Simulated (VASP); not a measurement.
# K2SmReO6 (Fm-3m) in VASP: relaxation of cell and atoms with PBE

Aim: the relaxation of cell and atoms of K2SmReO6 with PBE.

Program: VASP 6.6.1. These are calculated values, not measurements. Logs are shortened: lines on timing, memory, paths and dates and some standing lists are left out, and cuts for length are marked.

## (1) The cell of the first run

Symmetry: Fm-3m, No. 225, cubic system. Conventional cell: a = 8.425 Å, b = 8.425 Å, c = 8.425 Å, α = 90.00°, β = 90.00°, γ = 90.00°. Within 2.8 Å of Sm (site symmetry m-3m) lie 6 O at 2.11 Å. O (site symmetry 4mm) has 1 Sm at 2.11 Å and 1 Re at 2.11 Å within 2.8 Å. Within 3.9 Å of K (site symmetry -43m) lie 12 O at 2.98 Å and 4 Sm at 3.65 Å and 4 Re at 3.65 Å. Within 2.8 Å of Re (site symmetry m-3m) lie 6 O at 2.11 Å.

## (2) Relaxation of cell and atoms, PBE, collinear spin, ferrimagnetic start

INCAR reads:

```
PREC = Accurate ; ENCUT = 600
EDIFF = 1E-6 ; ISMEAR = -1
SIGMA = 0.1 ; LREAL = False
LASPH = True ; NELM = 150
ALGO = Normal ; ISIF = 3
LWAVE = False ; LCHARG = False
ISPIN = 2 ; MAGMOM = 5.41 -0.03 -0.03 -0.03 -0.03 -0.03 -0.03 0 0 0.03
LORBIT = 11 ; LMAXMIX = 6
GGA = PE ; IBRION = 2
NSW = 100 ; EDIFFG = -0.03
```

KPOINTS reads:

```
regular mesh
0
Gamma
  5 5 5
```

POSCAR reads:

```
K2SmReO6
1.0
    0.0000000000      4.2123319900      4.2123319900
    4.2123319900      0.0000000000      4.2123319900
    4.2123319900      4.2123319900      0.0000000000
Sm O K Re
1 6 2 1
Direct
    0.5000000000      0.5000000000      0.5000000000
    0.7500000000      0.2500000000      0.2500000000
    0.2500000000      0.7500000000      0.2500000000
    0.2500000000      0.7500000000      0.7500000000
    0.7500000000      0.2500000000      0.7500000000
    0.2500000000      0.2500000000      0.7500000000
    0.7500000000      0.7500000000      0.2500000000
    0.2500000000      0.2500000000      0.2500000000
    0.7500000000      0.7500000000      0.7500000000
    0.0000000000      0.0000000000      0.0000000000
```

Potentials or basis: VASP PAW PBE potentials, release 64 (Sm, O, K_sv, Re).

The run is started by

```
$ cat potpaw_PBE.64/Sm/POTCAR potpaw_PBE.64/O/POTCAR potpaw_PBE.64/K_sv/POTCAR potpaw_PBE.64/Re/POTCAR > POTCAR
$ mpirun -np 1 vasp_std > vasp.out
```

OUTCAR:

```text
PREC = Accurate
   ENCUT = 600
   EDIFF = 1E-6
   ISMEAR = -1
   LREAL = False
   LASPH = True
   NELM = 150
   ISIF = 3
   ISPIN = 2
   LORBIT = 11
   GGA = PE
   IBRION = 2
   NSW = 100
   EDIFFG = -0.03

 ion  position               nearest neighbor table
   1  0.500  0.500  0.500-   2 2.11   3 2.11   4 2.11   5 2.11   6 2.11   7 2.11   8 3.65   9 3.65
                             8 3.65   8 3.65   8 3.65   9 3.65   9 3.65   9 3.65
   2  0.750  0.250  0.250-   1 2.11  10 2.11
   3  0.250  0.750  0.250-   1 2.11  10 2.11
   4  0.250  0.750  0.750-   1 2.11  10 2.11
   5  0.750  0.250  0.750-   1 2.11  10 2.11
   6  0.250  0.250  0.750-   1 2.11  10 2.11
   7  0.750  0.750  0.250-   1 2.11  10 2.11
   8  0.250  0.250  0.250-   1 3.65   1 3.65   1 3.65   1 3.65
   9  0.750  0.750  0.750-   1 3.65   1 3.65   1 3.65   1 3.65
  10  0.000  0.000  0.000-   2 2.11   3 2.11   4 2.11   5 2.11   6 2.11   7 2.11

  LATTYP: Found a face centered cubic cell.
 ALAT       =     8.4246639800

  Lattice vectors:

 A1 = (   0.0000000000,   4.2123319900,   4.2123319900)
 A2 = (   4.2123319900,   0.0000000000,   4.2123319900)
 A3 = (   4.2123319900,   4.2123319900,   0.0000000000)

Analysis of symmetry for initial positions (statically):
=====================================================================
 Subroutine PRICEL returns:
 Original cell was already a primitive cell.

 Routine SETGRP: Setting up the symmetry group for a
 face centered cubic supercell.

 Subroutine GETGRP returns: Found 48 space group operations
 (whereof 48 operations were pure point group operations)
 out of a pool of 48 trial point group operations.

The static configuration has the point symmetry O_h .

Analysis of symmetry for dynamics (positions and initial velocities):
=====================================================================
 Subroutine PRICEL returns:
 Original cell was already a primitive cell.

 Routine SETGRP: Setting up the symmetry group for a
 face centered cubic supercell.

 Subroutine GETGRP returns: Found 48 space group operations
 (whereof 48 operations were pure point group operations)
 out of a pool of 48 trial point group operations.

The dynamic configuration has the point symmetry O_h .

Analysis of structural, dynamic, and magnetic symmetry:
=====================================================================
 Subroutine PRICEL returns:
 Original cell was already a primitive cell.

 Routine SETGRP: Setting up the symmetry group for a
 face centered cubic supercell.

 Subroutine GETGRP returns: Found 48 space group operations
 (whereof 48 operations were pure point group operations)
 out of a pool of 48 trial point group operations.

The overall configuration has the point symmetry O_h .

 Subroutine INISYM returns: Found 48 space group operations
 (whereof 48 operations are pure point group operations),
 and found     1 'primitive' translations

----------------------------------------------------------------------------------------

                                     Primitive cell

  volume of cell :     149.4851

  direct lattice vectors                    reciprocal lattice vectors
     0.000000000  4.212331990  4.212331990    -0.118699096  0.118699096  0.118699096
     4.212331990  0.000000000  4.212331990     0.118699096 -0.118699096  0.118699096
     4.212331990  4.212331990  0.000000000     0.118699096  0.118699096 -0.118699096

  length of vectors
     5.957137029  5.957137029  5.957137029     0.205592865  0.205592865  0.205592865

  position of ions in fractional coordinates (direct lattice)
     0.500000000  0.500000000  0.500000000
     0.750000000  0.250000000  0.250000000
     0.250000000  0.750000000  0.250000000
     0.250000000  0.750000000  0.750000000
     0.750000000  0.250000000  0.750000000
     0.250000000  0.250000000  0.750000000
     0.750000000  0.750000000  0.250000000
     0.250000000  0.250000000  0.250000000
     0.750000000  0.750000000  0.750000000
     0.000000000  0.000000000  0.000000000

  ion indices of the primitive-cell ions
   primitive index   ion index
                 1           1
                 2           2
                 3           3
                 4           4
                 5           5
                 6           6
                 7           7
                 8           8
                 9           9
                10          10

----------------------------------------------------------------------------------------

 KPOINTS: regular mesh

Automatic generation of k-mesh.
 Grid dimensions read from file:
 generate k-points for:    5    5    5

 Generating k-lattice:

  Cartesian coordinates                     Fractional coordinates (reciprocal lattice)
    -0.023739819  0.023739819  0.023739819     0.200000000  0.000000000  0.000000000
     0.023739819 -0.023739819  0.023739819     0.000000000  0.200000000  0.000000000
     0.023739819  0.023739819 -0.023739819     0.000000000  0.000000000  0.200000000

  Length of vectors
     0.041118573  0.041118573  0.041118573

  Shift w.r.t. Gamma in fractional coordinates (k-lattice)
     0.000000000  0.000000000  0.000000000

 Subroutine IBZKPT returns following result:
 ===========================================

 Found     10 irreducible k-points:

 Following reciprocal coordinates:
            Coordinates               Weight
  0.000000  0.000000  0.000000      1.000000
  0.200000  0.000000  0.000000      8.000000
  0.400000  0.000000  0.000000      8.000000
  0.200000  0.200000  0.000000      6.000000
  0.400000  0.200000  0.000000     24.000000
 -0.400000  0.200000  0.000000     24.000000
 -0.200000  0.200000  0.000000     12.000000
  0.400000  0.400000  0.000000      6.000000
 -0.400000  0.400000  0.000000     12.000000
 -0.400000  0.400000  0.200000     24.000000
   k-points           NKPTS =     10   k-points in BZ     NKDIM =     10   number of bands    NBANDS=     49
   number of dos      NEDOS =    301   number of ions     NIONS =     10
   total plane-waves  NPLWV = 110592
   dimension x,y,z NGX =    48 NGY =   48 NGZ =   48
   dimension x,y,z NGXF=    96 NGYF=   96 NGZF=   96
   ions per type =               1   6   2   1
   NGX,Y,Z   is equivalent  to a cutoff of  13.40, 13.40, 13.40 a.u.
   NGXF,Y,Z  is equivalent  to a cutoff of  26.79, 26.79, 26.79 a.u.
 SYSTEM =  unknown system
   PREC   = accura    normal or accurate (medium, high low for compatibility)
   ISTART =      0    job   : 0-new  1-cont  2-samecut
   ICHARG =      2    charge: 1-file 2-atom 10-const
   ISPIN  =      2    spin polarized calculation?
   LNONCOLLINEAR =      F non collinear calculations
   LSORBIT =      F    spin-orbit coupling
   LASPH  =      T    aspherical Exc in radial PAW
   ENCUT  =  600.0 eV  44.10 Ry    6.64 a.u.  11.90 11.90 11.90*2*pi/ulx,y,z
   NELM   =    150;   NELMIN=  2; NELMDL= -5     # of ELM steps
   EDIFF  = 0.1E-05   stopping-criterion for ELM
   LREAL  =      F    real-space projection
   EDIFFG = -.3E-01   stopping-criterion for IOM
   NSW    =    100    number of steps for IOM
   IBRION =      2    ionic relax: 0-MD 1-quasi-New 2-CG
   NFREE  =      1    steps in history (QN), initial steepest desc. (CG)
   ISIF   =      3    stress and relaxation
   ISYM   =      2    0-nonsym 1-usesym 2-fastsym
   POTIM  = 0.5000    time-step for ionic-motion
   TEBEG  =    0.0;   TEEND  =   0.0 temperature during run
   PSTRESS=    0.0 pullay stress
   NELECT =      77.0000    total number of electrons
   NUPDOWN=      -1.0000    fix difference up-down
   EMIN   =  10.00;   EMAX   =-10.00  energy-range for DOS
   EFERMI =   0.00;   METHOD = LEGACY
   ISMEAR =    -1;   SIGMA  =   0.10  broadening in eV -4-tet -1-fermi 0-gaus
   EFERMI_NEDOS =   21; number of points for ismear=-14 and -15
   IALGO  =     38    algorithm
   IMIX   =      4    mixing-type and parameters
     AMIX     =   0.40;   BMIX     =  1.00
     AMIX_MAG =   1.60;   BMIX_MAG =  1.00
  volume/ion in A,a.u.               =      14.95       100.88
  Fermi-wavevector in a.u.,A,eV,Ry     =   1.312318  2.479922 23.431668  1.722179
  Thomas-Fermi vector in A             =   2.442719
   LORBIT       =     11    0 simple, 1 ext, 2 COOP (PROOUT), +10 PAW based schemes
   GGA     = PE    functional components
   LHFCALC =     F    Hartree Fock is set to
   AEXX    =    0.0000 exact exchange contribution
   IVDW    =     0    specifies the selected vdW correction
   LEPSILON=     F    determine dielectric tensor
   LRPA    =     F    only Hartree local field effects (RPA)
 conjugate gradient relaxation of ions
 spin polarized calculation
  energy-cutoff  :      600.00
  volume of cell :      149.49
 maximum number of plane-waves:      5029
   NGX = 23   NGY = 23   NGZ = 23

--------------------------------------- Ionic step        1  -------------------------------------------

 number of electron      77.0000026 magnetization       4.8989181

 Free energy of the ion-electron system (eV)
  ---------------------------------------------------
  ext. energy  EPLUGINS =         0.00000000
  ---------------------------------------------------
  free energy    TOTEN  =       -70.94211513 eV

  energy without entropy =      -70.70616795  energy(sigma->0) =      -70.82414154

------------------------ aborting loop because EDIFF is reached ----------------------------------------

  FORCE on cell =-STRESS in cart. coord.  units (eV):
  Direction    XX          YY          ZZ          XY          YZ          ZX
  --------------------------------------------------------------------------------------
  -------------------------------------------------------------------------------------
  Total       -3.4232011     -3.4232011     -3.4232011     -0.0000000     -0.0000000      0.0000000
  in kB      -36.6897900    -36.6897900    -36.6897900     -0.0000000     -0.0000000      0.0000000
  external PRESSURE =     -36.6897900 kB  Pullay stress =       0.0000000 kB
[... 119 lines left out ...]
--------------------------------------- Ionic step        4  -------------------------------------------

 number of electron      77.0000002 magnetization       4.9997011

 E-fermi :   2.1661     XC(G=0): -10.2201

 val. band max:        2.1578246524   @ k =  -0.4000   0.4000   0.2000
 cond. band min:       2.1713451019   @ k =  -0.4000   0.2000   0.0000
 fundamental gap:      0.0135204495
 Fermi energy:         2.1660795443

 spin component 1

 k-point     1 :       0.0000    0.0000    0.0000
  band No.  band energies     occupation
      1     -36.9085      1.00000
      2     -26.7064      1.00000
      3     -26.6784      1.00000
      4     -17.2541      1.00000
      5     -17.2541      1.00000
      6     -17.2541      1.00000
[... 1075 lines left out ...]
--------------------------------------- Ionic step        5  -------------------------------------------

 number of electron      76.9999997 magnetization       5.0040028

 E-fermi :   1.5801     XC(G=0):  -9.9203

 val. band max:        1.5612878655   @ k =  -0.4000   0.4000   0.2000
 cond. band min:       1.5836273164   @ k =  -0.4000   0.2000   0.0000
 fundamental gap:      0.0223394509
 Fermi energy:         1.5800519612

 spin component 1

 k-point     1 :       0.0000    0.0000    0.0000
  band No.  band energies     occupation
      1     -37.5264      1.00000
      2     -27.1411      1.00000
      3     -27.1202      1.00000
      4     -17.5780      1.00000
      5     -17.5780      1.00000
      6     -17.5780      1.00000
[... 1163 lines left out ...]
--------------------------------------- Ionic step        8  -------------------------------------------

 number of electron      76.9999990 magnetization       5.0001663

 Free energy of the ion-electron system (eV)
  ---------------------------------------------------
  ext. energy  EPLUGINS =         0.00000000
  ---------------------------------------------------
  free energy    TOTEN  =       -74.61385190 eV

  energy without entropy =      -74.34126989  energy(sigma->0) =      -74.47756090

 E-fermi :   1.7124     XC(G=0):  -9.9896

 val. band max:        1.6949028174   @ k =  -0.4000   0.4000   0.2000
 cond. band min:       1.7161125422   @ k =  -0.4000   0.2000   0.0000
 fundamental gap:      0.0212097248
 Fermi energy:         1.7123992702

 spin component 1

 k-point     1 :       0.0000    0.0000    0.0000
  band No.  band energies     occupation
      1     -37.3957      1.00000
      2     -27.0392      1.00000
      3     -27.0168      1.00000
      4     -17.4857      1.00000
      5     -17.4857      1.00000
      6     -17.4857      1.00000
[... 1069 lines left out ...]
  FREE ENERGIE OF THE ION-ELECTRON SYSTEM (eV)
  ---------------------------------------------------
  free  energy   TOTEN  =       -74.6138519044 eV

  energy  without entropy=      -74.3412698878  energy(sigma->0) =      -74.47756090

 reached required accuracy - stopping structural energy minimisation

 total charge

# of ion       s       p       d       f       tot
--------------------------------------------------
    1        2.030   5.704   0.510   5.223  13.468
    2        1.567   3.442   0.000   0.000   5.009
    3        1.567   3.442   0.000   0.000   5.009
    4        1.567   3.442   0.000   0.000   5.009
    5        1.567   3.442   0.000   0.000   5.009
    6        1.567   3.442   0.000   0.000   5.009
    7        1.567   3.442   0.000   0.000   5.009
    8        1.956   5.587   0.030   0.000   7.572
    9        1.956   5.587   0.030   0.000   7.572
   10        0.667   1.067   4.360   0.000   6.095
--------------------------------------------------
tot         16.012  38.597   4.931   5.223  64.763

 magnetization (x)

# of ion       s       p       d       f       tot
--------------------------------------------------
    1       -0.017  -0.089   0.049   5.005   4.948
    2       -0.001  -0.030   0.000   0.000  -0.032
    3       -0.001  -0.030   0.000   0.000  -0.032
    4       -0.001  -0.030   0.000   0.000  -0.032
    5       -0.001  -0.030   0.000   0.000  -0.032
    6       -0.001  -0.030   0.000   0.000  -0.032
    7       -0.001  -0.030   0.000   0.000  -0.032
    8        0.000   0.000   0.000   0.000   0.001
    9        0.000   0.000   0.000   0.000   0.001
   10        0.000  -0.007   0.061   0.000   0.053
--------------------------------------------------
tot         -0.025  -0.277   0.110   5.005   4.813
```

Wall time 1.9 h (1 thread of Intel Xeon Platinum 8259CL at 2.50GHz (Skylake/Cascade Lake), shared host); peak memory 0.55 GiB.

Results:

```yaml
Free_energy: -74.6139 eV
Relaxed_volume: 15.05 Å³/atom
Relaxed_cell: a = 5.970 Å, b = 5.970 Å, c = 5.970 Å, α = 60.00°, β = 60.00°, γ = 60.00°
Space_group_after_relaxing_to_0.05_Å: Fm-3m (No. 225)
Energy_gained_by_relaxing: 367.2 meV/atom
Ionic_steps: 8
Pressure_after_relaxing: 0.1 GPa
Band_gap_on_the_k_mesh: zero (filled and empty bands overlap)
Net_moment: 5.00 μB per cell
Site_moments: Sm +4.95; O -0.03; K +0.00; Re +0.05 μB
Valence_electrons_inside_the_program's_atomic_spheres: Sm 13.47; O 5.01; K 7.57; Re 6.09
```

Step by step:
```tsv
step	energy change (eV)	largest force (eV/Å)	pressure (GPa)	volume (Å³)
1	0.0000	5.2400	-3.67	149.49
2	-2.9012	3.2564	14.77	142.20
3	-3.5679	0.3105	4.36	144.12
4	-3.5699	0.1444	4.87	144.02
5	-3.6544	0.3182	-2.08	152.61
6	-3.6661	0.2658	-0.44	150.30
7	-3.6677	0.2307	0.45	150.60
8	-3.6717	0.0022	0.07	150.46
```

Final structure:
```
Sm O K Re
1.0
     0.00000    4.22150    4.22150
     4.22150    0.00000    4.22150
     4.22150    4.22150    0.00000
Sm O K Re
1 6 2 1
Direct
  0.50000 0.50000 0.50000
  0.77449 0.22551 0.22551
  0.22551 0.77449 0.22551
  0.22551 0.77449 0.77449
  0.77449 0.22551 0.77449
  0.22551 0.22551 0.77449
  0.77449 0.77449 0.22551
  0.25000 0.25000 0.25000
  0.75000 0.75000 0.75000
  0.00000 0.00000 0.00000
```

Caveat: the magnetic or orbital state may not be the lowest; the electronic state changed during the relaxation; spin-orbit coupling is left out, which moves the levels of the heavy elements; without U or exact exchange the f levels are misplaced, which can close gaps and shift moments and volumes.
